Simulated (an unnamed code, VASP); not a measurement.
Bi: VASP beside the unnamed code

```
Bi
1.0
     4.53900    0.00000    0.00000
    -2.26950    3.93089    0.00000
     0.00000    0.00000   11.59242
Bi
2
Direct
  0.33333 0.66667 0.25000
  0.66667 0.33333 0.75000
```

Change from the starting cell: zz strain of -2 %.

Alike in both runs: task single point; functional PBE; k mesh 9 × 9 × 3; occupations fermi-dirac, width 0.03 eV; no spin polarisation.

```csv
,VASP,unnamed code
version,VASP 6.6.1,unnamed code
potentials or method,"VASP PAW PBE potentials, release 64 (Bi_d), cutoff 520 eV","all-electron LAPW, scalar-relativistic"
```

The unnamed code gave:

| Item | Value |
| --- | --- |
| pressure (GPa) | -3.4 |
| traceless stress, the component that is largest in VASP (GPa) | 2.95 |

Question: Estimate VASP's values.

Answer: Pressure (GPa): -3.4; traceless stress, the component that is largest in VASP (GPa): 2.94.

The unnamed code ran all-electron here, and VASP with PAW potentials.

Neither program's run includes spin-orbit coupling.

Run times:

- unnamed code: 6.8 s of wall time on 1 thread of an Intel Xeon Platinum 8488C (Sapphire Rapids), started by `dft run input.yaml --threads 1 --pin off --max-ram 3072MiB --backend cpu --events-out ev --progress --plain --runs-dir out`.

Each time is that of a single run on a shared host, so it is rough. A time includes anything else that the run computed. The unnamed code was a development build.
